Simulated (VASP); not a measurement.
A run of VASP 6.6.1 is set up as follows.

File INCAR:

```
SYSTEM = Br
ALGO = Normal ; EDIFF = 1E-6
ENCUT = 520 ; GGA = PE
ISIF = 2 ; ISMEAR = -1
LASPH = .True. ; LCHARG = .False.
LREAL = .False. ; LWAVE = .False.
NBANDS = 14 ; NELM = 60
PREC = Accurate ; SIGMA = 0.1
```

Contents of KPOINTS:

```
k-points
0
Gamma
  13 13 13
  0 0 0
```

File POSCAR:

```
Br
1.0
   -2.7070690538      2.7070690538      1.6867258027
    2.7070690538     -2.7070690538      1.6867258027
    2.7070690538      2.7070690538     -1.6867258027
Br
2
Direct
   -0.3750000000     -0.1250000000     -0.2500000000
    0.3750000000      0.1250000000      0.2500000000
```

Potentials or basis: VASP PAW PBE potentials, release 64 (Br).

Run with:

```console
$ cat potpaw_PBE.64/Br/POTCAR > POTCAR
$ mpirun -np 1 vasp_std > vasp.out
```

**Question.** What does it give for the pressure?

**Answer.** 9.0 GPa.

**Question.** What does it give for the band gap on the k mesh?

**Answer.** Zero (bands 7 and 8 overlap by 2.34 eV).

Caveat: the cell stands under pressure.

Time and hardware: the PBE single point behind this (2 atoms in its input) took 43 s of wall time on one MPI rank of Intel Xeon 8481C. The host was shared, so the time is rough.
